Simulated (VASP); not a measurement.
# Be2CdTe3 (P-6m2) in VASP: a series of runs

The runs below take Be2CdTe3 through single point, with PBE.

Program: VASP 6.6.1. These are calculated values, not measurements. Logs are shortened: lines on timing, memory, paths and dates and some standing lists are left out, and cuts for length are marked.

## 1. The cell of the first run

Symmetry: P-6m2, No. 187, hexagonal system. Conventional cell: a = 4.261 Å, b = 4.261 Å, c = 9.257 Å, α = 90.00°, β = 90.00°, γ = 120.00°. Be (site symmetry -6m2) has 3 Be at 2.46 Å and 3 Cd at 2.46 Å within 3.2 Å. Within 3.2 Å of Be (site symmetry -6m2) lie 3 Cd at 2.46 Å and 3 Be at 2.46 Å and 2 Te at 2.57 Å. Cd (site symmetry -6m2) has 6 Be at 2.46 Å within 3.2 Å. Te (site symmetry 3m) has 1 Be at 2.57 Å and 3 Te at 3.21 Å within 3.4 Å. Te (site symmetry -6m2) has 12 Te at 3.21 to 4.26 Å within 4.3 Å.

The cell was generated, and may not be a known phase.

## 2. Single point, PBE

INCAR reads:

```
  PREC = Accurate
  ENCUT = 600
  EDIFF = 1E-6
  ISMEAR = 0
  SIGMA = 0.2
  LREAL = F
  LASPH = T
  NELM = 120
  ALGO = Normal
  ISIF = 2
  LWAVE = F
  LCHARG = F
  GGA = PE
  NBANDS = 26
  GGA_COMPAT = F
```

KPOINTS reads:

```
regular mesh
0
Gamma
  4 4 2
```

POSCAR reads:

```
Be2CdTe3
1.0
    4.2608436838     -0.0000000028      0.0000000000
   -2.1304218395      3.6899988731      0.0000000000
    0.0000000000      0.0000000000      9.2569070009
Be Cd Te
2 1 3
Direct
    0.0000000000      0.0000000000      0.0000000000
    0.3333333333      0.6666666667      0.0000000000
    0.6666666667      0.3333333333      0.0000000000
    0.3333333333      0.6666666667      0.2779571080
    0.3333333333      0.6666666667      0.7220428920
    0.6666666667      0.3333333333      0.5000000000
```

Potentials or basis: VASP PAW PBE potentials, release 64 (Be, Cd, Te).

The run is started by

```sh
> cat potpaw_PBE.64/Be/POTCAR potpaw_PBE.64/Cd/POTCAR potpaw_PBE.64/Te/POTCAR > POTCAR
> mpirun -np 1 vasp_std > vasp.out
```

OUTCAR:

```text
PREC = Accurate
   ENCUT = 600
   EDIFF = 1E-6
   ISMEAR = 0
   LREAL = F
   LASPH = T
   NELM = 120
   ISIF = 2
   GGA = PE

 ion  position               nearest neighbor table
   1  0.000  0.000  0.000-   3 2.46   3 2.46   3 2.46
   2  0.333  0.667  0.000-   3 2.46   3 2.46   3 2.46   5 2.57   4 2.57
   3  0.667  0.333  0.000-   2 2.46   2 2.46   1 2.46   1 2.46   1 2.46   2 2.46   5 3.56   4 3.56
                             5 3.56   4 3.56   4 3.56   5 3.56
   4  0.333  0.667  0.278-   2 2.57   6 3.21   6 3.21   6 3.21   3 3.56   3 3.56   3 3.56
   5  0.333  0.667  0.722-   2 2.57   6 3.21   6 3.21   6 3.21   3 3.56   3 3.56   3 3.56
   6  0.667  0.333  0.500-   4 3.21   5 3.21   4 3.21   5 3.21   4 3.21   5 3.21

  LATTYP: Found a hexagonal cell.
 ALAT       =     4.2608436838
 C/A-ratio  =     2.1725525947

  Lattice vectors:

 A1 = (   4.2608436838,  -0.0000000028,   0.0000000000)
 A2 = (  -2.1304218395,   3.6899988731,   0.0000000000)
 A3 = (   0.0000000000,   0.0000000000,   9.2569070009)

Analysis of symmetry for initial positions (statically):
=====================================================================
 Subroutine PRICEL returns:
 Original cell was already a primitive cell.

 Routine SETGRP: Setting up the symmetry group for a
 hexagonal supercell.

 Subroutine GETGRP returns: Found 12 space group operations
 (whereof 12 operations were pure point group operations)
 out of a pool of 24 trial point group operations.

The static configuration has the point symmetry D_3h.

Analysis of symmetry for dynamics (positions and initial velocities):
=====================================================================
 Subroutine PRICEL returns:
 Original cell was already a primitive cell.

 Routine SETGRP: Setting up the symmetry group for a
 hexagonal supercell.

 Subroutine GETGRP returns: Found 12 space group operations
 (whereof 12 operations were pure point group operations)
 out of a pool of 24 trial point group operations.

The dynamic configuration has the point symmetry D_3h.

 Subroutine INISYM returns: Found 12 space group operations
 (whereof 12 operations are pure point group operations),
 and found     1 'primitive' translations

----------------------------------------------------------------------------------------

                                     Primitive cell

  volume of cell :     145.5418

  direct lattice vectors                    reciprocal lattice vectors
     4.260843684 -0.000000003  0.000000000     0.234695303  0.135501396  0.000000000
    -2.130421839  3.689998873  0.000000000     0.000000000  0.271002793  0.000000000
     0.000000000  0.000000000  9.256907001     0.000000000  0.000000000  0.108027444

  length of vectors
     4.260843684  4.260843684  9.256907001     0.271002793  0.271002793  0.108027444

  position of ions in fractional coordinates (direct lattice)
     0.000000000  0.000000000  0.000000000
     0.333333333  0.666666667  0.000000000
     0.666666667  0.333333333  0.000000000
     0.333333333  0.666666667  0.277957108
     0.333333333  0.666666667  0.722042892
     0.666666667  0.333333333  0.500000000

  ion indices of the primitive-cell ions
   primitive index   ion index
                 1           1
                 2           2
                 3           3
                 4           4
                 5           5
                 6           6

----------------------------------------------------------------------------------------

 KPOINTS: regular mesh

Automatic generation of k-mesh.
 Grid dimensions read from file:
 generate k-points for:    4    4    2

 Generating k-lattice:

  Cartesian coordinates                     Fractional coordinates (reciprocal lattice)
     0.058673826  0.033875349  0.000000000     0.250000000 -0.000000000  0.000000000
     0.000000000  0.067750698  0.000000000     0.000000000  0.250000000  0.000000000
     0.000000000  0.000000000  0.054013722     0.000000000  0.000000000  0.500000000

  Length of vectors
     0.067750698  0.067750698  0.054013722

  Shift w.r.t. Gamma in fractional coordinates (k-lattice)
     0.000000000  0.000000000  0.000000000

 Subroutine IBZKPT returns following result:
 ===========================================

 Found      8 irreducible k-points:

 Following reciprocal coordinates:
            Coordinates               Weight
  0.000000  0.000000  0.000000      1.000000
  0.250000  0.000000  0.000000      6.000000
  0.500000  0.000000  0.000000      3.000000
  0.250000  0.250000  0.000000      6.000000
  0.000000  0.000000  0.500000      1.000000
  0.250000  0.000000  0.500000      6.000000
  0.500000  0.000000  0.500000      3.000000
  0.250000  0.250000  0.500000      6.000000
   k-points           NKPTS =      8   k-points in BZ     NKDIM =      8   number of bands    NBANDS=     26
   number of dos      NEDOS =    301   number of ions     NIONS =      6
   total plane-waves  NPLWV = 103680
   dimension x,y,z NGX =    36 NGY =   36 NGZ =   80
   dimension x,y,z NGXF=    72 NGYF=   72 NGZF=  160
   ions per type =               2   1   3
   NGX,Y,Z   is equivalent  to a cutoff of  14.05, 14.05, 14.37 a.u.
   NGXF,Y,Z  is equivalent  to a cutoff of  28.09, 28.09, 28.73 a.u.
 SYSTEM =  unknown system
   PREC   = accura    normal or accurate (medium, high low for compatibility)
   ISTART =      0    job   : 0-new  1-cont  2-samecut
   ICHARG =      2    charge: 1-file 2-atom 10-const
   ISPIN  =      1    spin polarized calculation?
   LNONCOLLINEAR =      F non collinear calculations
   LSORBIT =      F    spin-orbit coupling
   LASPH  =      T    aspherical Exc in radial PAW
   ENCUT  =  600.0 eV  44.10 Ry    6.64 a.u.   8.51  8.51 18.49*2*pi/ulx,y,z
   NELM   =    120;   NELMIN=  2; NELMDL= -5     # of ELM steps
   EDIFF  = 0.1E-05   stopping-criterion for ELM
   LREAL  =      F    real-space projection
   EDIFFG = 0.1E-04   stopping-criterion for IOM
   NSW    =      0    number of steps for IOM
   IBRION =     -1    ionic relax: 0-MD 1-quasi-New 2-CG
   NFREE  =      0    steps in history (QN), initial steepest desc. (CG)
   ISIF   =      2    stress and relaxation
   ISYM   =      2    0-nonsym 1-usesym 2-fastsym
   POTIM  = 0.5000    time-step for ionic-motion
   TEBEG  =    0.0;   TEEND  =   0.0 temperature during run
   PSTRESS=    0.0 pullay stress
   NELECT =      34.0000    total number of electrons
   NUPDOWN=      -1.0000    fix difference up-down
   EMIN   =  10.00;   EMAX   =-10.00  energy-range for DOS
   EFERMI =   0.00;   METHOD = LEGACY
   ISMEAR =     0;   SIGMA  =   0.20  broadening in eV -4-tet -1-fermi 0-gaus
   EFERMI_NEDOS =   21; number of points for ismear=-14 and -15
   IALGO  =     38    algorithm
   IMIX   =      4    mixing-type and parameters
     AMIX     =   0.40;   BMIX     =  1.00
     AMIX_MAG =   1.60;   BMIX_MAG =  1.00
  volume/ion in A,a.u.               =      24.26       163.69
  Fermi-wavevector in a.u.,A,eV,Ry     =   1.008258  1.905332 13.831481  1.016585
  Thomas-Fermi vector in A             =   2.141114
   LORBIT       =      0    0 simple, 1 ext, 2 COOP (PROOUT), +10 PAW based schemes
   GGA     = PE    functional components
   LHFCALC =     F    Hartree Fock is set to
   AEXX    =    0.0000 exact exchange contribution
   IVDW    =     0    specifies the selected vdW correction
   LEPSILON=     F    determine dielectric tensor
   LRPA    =     F    only Hartree local field effects (RPA)
 non-spin polarized calculation
 Gauss-broadening in eV      SIGMA  =   0.20
  energy-cutoff  :      600.00
  volume of cell :      145.54
 maximum number of plane-waves:      4875
 NGX is ok and might be reduce to    36

 number of electron      33.9999995 magnetization

 Free energy of the ion-electron system (eV)
  ---------------------------------------------------
  ext. energy  EPLUGINS =         0.00000000
  ---------------------------------------------------
  free energy    TOTEN  =       -15.54959685 eV

  energy without entropy =      -15.50135407  energy(sigma->0) =      -15.52547546

 E-fermi :   5.0615     XC(G=0):  -9.4563

 val. band max:        5.0246597410   @ k =   0.5000   0.0000   0.5000
 cond. band min:       5.1784835471   @ k =   0.0000   0.0000   0.0000
 fundamental gap:      0.1538238061
 Fermi energy:         5.0615021269

 k-point     1 :       0.0000    0.0000    0.0000
  band No.  band energies     occupation
      1      -7.9264      2.00000
      2      -6.3506      2.00000
      3      -4.9765      2.00000
      4      -4.0771      2.00000
      5      -4.0771      2.00000
      6      -3.8950      2.00000
[... 18 lines left out ...]
     25      10.3749      0.00000
     26      10.6065      0.00000

 k-point     2 :       0.2500    0.0000    0.0000
  band No.  band energies     occupation
      1      -7.4553      2.00000
      2      -6.0760      2.00000
      3      -5.0089      2.00000
      4      -4.0501      2.00000
      5      -3.9444      2.00000
      6      -3.8180      2.00000
[... 18 lines left out ...]
     25      10.5964      0.00000
     26      10.6512      0.00000

 k-point     3 :       0.5000    0.0000    0.0000
  band No.  band energies     occupation
      1      -6.6200      2.00000
      2      -5.7534      2.00000
      3      -5.5402      2.00000
      4      -4.0716      2.00000
      5      -3.7993      2.00000
      6      -3.6740      2.00000
[... 18 lines left out ...]
     25      11.4232      0.00000
     26      12.6125      0.00000

 k-point     4 :       0.2500    0.2500    0.0000
  band No.  band energies     occupation
      1      -6.6609      2.00000
      2      -5.7569      2.00000
      3      -5.4741      2.00000
      4      -3.9578      2.00000
      5      -3.8867      2.00000
      6      -3.7012      2.00000
[... 18 lines left out ...]
     25      11.1594      0.00000
     26      11.4439      0.00000

 k-point     5 :       0.0000    0.0000    0.5000
  band No.  band energies     occupation
      1      -7.8956      2.00000
      2      -6.5252      2.00000
      3      -4.5815      2.00000
      4      -4.0771      2.00000
      5      -4.0771      2.00000
      6      -4.0142      2.00000
[... 18 lines left out ...]
     25       9.0034      0.00000
     26      11.1051      0.00000

 k-point     6 :       0.2500    0.0000    0.5000
  band No.  band energies     occupation
      1      -7.4289      2.00000
      2      -6.2037      2.00000
      3      -4.8437      2.00000
      4      -4.0713      2.00000
      5      -3.9443      2.00000
      6      -3.8478      2.00000
[... 18 lines left out ...]
     25      10.5248      0.00000
     26      10.7792      0.00000

 k-point     7 :       0.5000    0.0000    0.5000
  band No.  band energies     occupation
      1      -6.6015      2.00000
      2      -5.8133      2.00000
      3      -5.5115      2.00000
      4      -4.0587      2.00000
      5      -3.7993      2.00000
      6      -3.6736      2.00000
[... 18 lines left out ...]
     25      11.4803      0.00000
     26      13.3602      0.00000

 k-point     8 :       0.2500    0.2500    0.5000
  band No.  band energies     occupation
      1      -6.6422      2.00000
      2      -5.8207      2.00000
      3      -5.4382      2.00000
      4      -3.9560      2.00000
      5      -3.8828      2.00000
      6      -3.7024      2.00000
[... 18 lines left out ...]
     25      10.4836      0.00000
     26      11.7307      0.00000

------------------------ aborting loop because EDIFF is reached ----------------------------------------

  FORCE on cell =-STRESS in cart. coord.  units (eV):
  Direction    XX          YY          ZZ          XY          YZ          ZX
  --------------------------------------------------------------------------------------
  -------------------------------------------------------------------------------------
  Total        0.0128734      0.0128734      0.0566043     -0.0000000      0.0000000      0.0000000
  in kB        0.1417156      0.1417156      0.6231213     -0.0000000      0.0000000      0.0000000
  external PRESSURE =       0.3021842 kB  Pullay stress =       0.0000000 kB

 VOLUME and BASIS-vectors are now :
 -----------------------------------------------------------------------------
  energy-cutoff  :      600.00
  volume of cell :      145.54
      direct lattice vectors                 reciprocal lattice vectors
     4.260843684 -0.000000003  0.000000000     0.234695303  0.135501396  0.000000000
    -2.130421839  3.689998873  0.000000000     0.000000000  0.271002793  0.000000000
     0.000000000  0.000000000  9.256907001     0.000000000  0.000000000  0.108027444

 POSITION                                       TOTAL-FORCE (eV/Angst)
 -----------------------------------------------------------------------------------
      0.00000      0.00000      0.00000        -0.000000      0.000000      0.000000
      0.00000      2.46000      0.00000        -0.000000      0.000000      0.000000
      2.13042      1.23000      0.00000        -0.000000     -0.000000      0.000000
      0.00000      2.46000      2.57302         0.000000     -0.000000      0.027476
      0.00000      2.46000      6.68388         0.000000     -0.000000     -0.027476
      2.13042      1.23000      4.62845         0.000000     -0.000000      0.000000
 -----------------------------------------------------------------------------------
    total drift:                               -0.000000      0.000000      0.000000

  FREE ENERGIE OF THE ION-ELECTRON SYSTEM (eV)
  ---------------------------------------------------
  free  energy   TOTEN  =       -15.5495968526 eV

  energy  without entropy=      -15.5013540676  energy(sigma->0) =      -15.52547546
```

Run time: 33 s. Hardware: 1 thread of Intel Xeon 8481C, shared host; peak memory 0.32 GiB.

Results:

```yaml
Free_energy: -15.5496 eV
Pressure: 0.0 GPa
Largest_force: 0.027 eV/Å
Band_gap_on_the_k_mesh: zero (bands 17 and 18 overlap by 0.62 eV)
```

Forces on the atoms (eV/Å):
```
Be   0.000  0.000  0.000
Be   0.000  0.000  0.000
Cd   0.000  0.000  0.000
Te   0.000  0.000  0.027
Te   0.000  0.000 -0.027
Te   0.000  0.000  0.000
```

Levels at points of the mesh, in eV from the Fermi level:
```csv
k point,band 14,band 15,band 16,band 17,band 18,band 19,band 20,band 21
"(0.00, 0.00, 0.00)",-0.49,-0.49,-0.17,0.12,0.12,2.10,2.10,2.49
"(0.50, 0.00, 0.00)",-2.56,-1.53,-1.19,-1.01,-0.21,1.05,1.67,2.38
"(0.00, 0.00, 0.50)",-0.77,-0.77,0.41,0.41,1.54,2.05,2.05,2.51
"(0.50, 0.00, 0.50)",-2.70,-2.32,-0.40,-0.35,-0.04,0.94,1.31,2.99
```

Caveat: the k points lie up to 0.43 Å⁻¹ apart, too coarse for converged energies and pressures of a metal; semilocal functionals underestimate gaps, and a narrow one can read as zero; spin-orbit coupling is left out, which moves the levels of the heavy elements.

## 3. Single point, PBE

This run uses another cell than the first one, of 24.86 Å³/atom.

INCAR reads:

```
ALGO = Normal
EDIFF = 1E-6
ENCUT = 600
GGA = PE
GGA_COMPAT = False
ISIF = 2
ISMEAR = 0
LASPH = True
LCHARG = True
LELF = True
LREAL = False
LVHAR = True
LWAVE = False
NBANDS = 26
NELM = 120
PREC = Accurate
SIGMA = 0.2
```

KPOINTS reads:

```
k-points
0
Gamma
  4 4 2
```

POSCAR reads:

```
Be2CdTe3
1.0
    5.2073022754      0.0000000000      0.0000000000
   -2.6036511377      4.5096560557      0.0000000000
    0.0000000000      0.0000000000      6.3524736109
Be Cd Te
2 1 3
Direct
    0.3333333333      0.6666666667      0.3257855663
    0.3333333333      0.6666666667      0.6742144337
    0.6666666667      0.3333333333      0.0000000000
    0.6666666667      0.3333333333      0.5000000000
    0.0000000000      0.0000000000      0.0000000000
    0.0000000000      0.0000000000      0.5000000000
```

Potentials or basis: VASP PAW PBE potentials, release 64 (Be, Cd, Te).

The run is started by

```sh
> cat potpaw_PBE.64/Be/POTCAR potpaw_PBE.64/Cd/POTCAR potpaw_PBE.64/Te/POTCAR > POTCAR
> mpirun -np 1 vasp_std > vasp.out
```

It took 47 s on 1 thread of Intel Xeon 8481C, shared host; peak memory 0.31 GiB.

It converged, with:

```yaml
Free_energy: -13.4642 eV
Pressure: -0.3 GPa
Band_gap_on_the_k_mesh: zero (bands 17 and 18 overlap by 2.29 eV)
```

Stress tensor (GPa, compression positive):
```
-0.33  0.00  0.00
 0.00 -0.33  0.00
 0.00  0.00 -0.16
```

Levels at points of the mesh, in eV from the Fermi level:
```
           k point  band 14  band 15  band 16  band 17  band 18  band 19  band 20  band 21
(0.00, 0.00, 0.00)    -2.73    -2.19    -1.71    -1.63    -1.63     1.33     1.86     2.09
(0.50, 0.00, 0.00)    -2.46    -0.52    -0.36    -0.14    -0.01     1.08     1.58     2.25
(0.00, 0.00, 0.50)    -2.52    -2.38    -2.17    -2.17    -2.08     0.19     1.27     1.27
(0.50, 0.00, 0.50)    -1.90    -1.79    -0.53    -0.20     0.04     1.13     1.13     2.24
```

Caveat: the k points lie up to 0.49 Å⁻¹ apart, too coarse for converged energies and pressures of a metal; spin-orbit coupling is left out, which moves the levels of the heavy elements.

The gap in the log of VASP goes by the Fermi energy; the results here count the filled bands.